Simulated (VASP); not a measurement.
Input of a VASP 6.6.1 run:

File INCAR:

```
SYSTEM = AlN
ALGO = Normal
EDIFF = 1E-7
EDIFFG = -0.01
ENCUT = 520
GGA = CA
IBRION = 2
ISIF = 2
ISMEAR = 0
LASPH = .TRUE.
LCHARG = .FALSE.
LREAL = .FALSE.
LWAVE = .FALSE.
NELM = 60
NSW = 50
PREC = Accurate
SIGMA = 0.05
```

KPOINTS

```
k-points
0
G
  9 9 6
  0 0 0
```

File POSCAR:

```
AlN
1.0
    3.0886152983      0.0000000000     -0.1544307649
   -1.5443076491      2.6748193108      0.0772153825
   -0.2471792133      0.0000000000      5.0093339367
Al N
2 2
Direct
    0.3333333333      0.6666666667      0.0015210172
    0.6666666667      0.3333333333      0.5015210172
    0.3333333333      0.6666666667      0.3834789828
    0.6666666667      0.3333333333      0.8834789828
```

Potentials or basis: VASP PAW LDA potentials, release 64 (Al, N).

Launch:

```console
$ cat potpaw_LDA.64/Al/POTCAR potpaw_LDA.64/N/POTCAR > POTCAR
$ mpirun -np 1 vasp_std > vasp.out
```

Predict the band gap on the k mesh.

4.02 eV.

What does it give for the energy gained by relaxing?

6.1 meV/atom.

Forces on the atoms (eV/Å):
```
Al   0.005 -0.007 -0.003
Al   0.005  0.007 -0.003
N   -0.005  0.006  0.003
N   -0.005 -0.006  0.003
```

Caveat: the cell differs from its parent crystal (engineering shear strain xz -0.1000, normal strain along z +0.0133). A k mesh can miss the band edges.

The LDA relaxation behind this (4 atoms in its input) took 69 s of wall time on one MPI rank of Intel Xeon 6975P-C (Granite Rapids). The host was shared with other jobs, which can slow a run.
